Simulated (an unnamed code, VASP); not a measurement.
## BiO4: VASP beside the unnamed code

```
Bi O
1.0
     2.78676    0.00000    0.00000
    -1.39338    2.41340    0.00000
     0.00000    0.00000    8.96077
Bi O
1 4
Direct
  0.00000 0.00000 0.00000
  0.33333 0.66667 0.86586
  0.33333 0.66667 0.37680
  0.66667 0.33333 0.13414
  0.66667 0.33333 0.62320
```

Change from the starting cell: species swapped into the Co4H type (P-3m1, No. 164).

Alike in both runs: task relaxation of cell and atoms; functional PBE; k mesh 6 × 6 × 2; occupations gaussian, width 0.1 eV; no spin polarisation.

|  | VASP | unnamed code |
| --- | --- | --- |
| version | VASP 6.6.1 | unnamed code |
| potentials or method | VASP PAW PBE potentials, release 64 (Bi_d, O_h), cutoff 910 eV | scalar-relativistic, plane waves, PAW |
| valence electrons in the cell | 39 | 39 |

|  | VASP | unnamed code | unnamed code less VASP |
| --- | --- | --- | --- |
| gap on the k mesh at the Fermi level, each at its own relaxed structure (eV) | none | none | - |
| relaxed volume (Å³/atom) | 15.02 | 16.84 | +1.823 |
| relaxed cell length with the largest relative difference (Å) | 8.330 | 8.768 | +0.4377 |

A gap of «none» marks a metal or a gap that the smearing closes. One of these differences is far larger than is usual between the two programs; its cause wasn't traced.

The k mesh is coarse, so the values compare programs but aren't converged. Neither program's run includes spin-orbit coupling. Noted on VASP's run: the cutoff is short for stress, so the pressure is rough; the volume moved by over 15 %.

Run times:

- unnamed code: 79 s of wall time on 1 thread of an Intel Xeon at 2.5 GHz (Skylake/Cascade Lake), started by `dft run input.yaml --threads 1 --pin off --max-ram 2560MiB --backend cpu --events-out ev --progress --plain --runs-dir out`.

Each run was timed once on a shared host, so it is rough. The unnamed code's time covers its whole relaxation, of 20 steps. The unnamed code was a development build. These times show the scale of the cost.
